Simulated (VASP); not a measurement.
# TiO2: single point with PBE

Crystal: TiO2.

```
Ti O
1.0
     2.96826    0.00000    0.00000
     0.00021    4.70761    0.00000
     1.48357    0.24235    7.08346
Ti O
3 6
Direct
  0.00337 0.00039 0.00070
  0.34464 0.48026 0.31696
  0.66171 0.52047 0.68450
  0.44004 0.18544 0.12854
  0.77793 0.29773 0.45188
  0.10124 0.30895 0.80624
  0.90650 0.69184 0.19517
  0.22941 0.70301 0.54951
  0.56803 0.81530 0.87283
```

```yaml
Program: VASP 6.6.1
Task: single point
Functional: PBE
Potentials_or_basis: VASP PAW PBE potentials, release 64 (Ti_sv, O)
Cutoff: 520 eV
k_mesh: 9 × 6 × 4
Occupations: gaussian, width 0.014 eV
Spin: no spin polarisation
```

| Item | Value |
| --- | --- |
| Pressure | 4.4 GPa |
| Largest force | 0.184 eV/Å |
| Band gap on the k mesh | 2.24 eV (least direct gap 2.30 eV) |

Forces on the atoms (eV/Å):
```
Ti   0.001 -0.002  0.002
Ti   0.005  0.023  0.058
Ti   0.001 -0.020 -0.062
O   -0.001  0.006  0.043
O    0.007 -0.182  0.027
O   -0.003 -0.053  0.001
O   -0.001  0.051 -0.001
O   -0.004  0.181 -0.025
O   -0.005 -0.005 -0.042
```

Stress tensor (GPa, compression positive):
```
 4.14 -0.02  0.01
-0.02  4.56 -0.11
 0.01 -0.11  4.35
```

Levels at points of the mesh, in eV from the valence-band top:
```tsv
k point	band 32	band 33	band 34	band 35	band 36	band 37	band 38	band 39	band 40	band 41
(0.00, 0.00, 0.00)	-0.91	-0.46	-0.37	-0.28	-0.06	2.24	2.64	2.78	2.91	3.11
(0.00, 0.50, 0.00)	-1.14	-1.13	-0.93	-0.86	-0.76	2.32	2.68	2.77	2.96	3.07
(0.00, 0.00, 0.50)	-1.18	-0.90	-0.84	-0.29	-0.15	2.38	2.64	2.80	2.94	2.98
(0.00, 0.50, 0.50)	-1.31	-0.92	-0.74	-0.71	-0.27	2.31	2.55	2.65	2.87	3.13
```

Run time: 5.6 min on 1 thread of AMD EPYC 9R45 96-Core Processor (Zen 5), on a shared host, peak memory 0.43 GiB.

Caveat: the cell stands under pressure. A k mesh can miss the band edges.
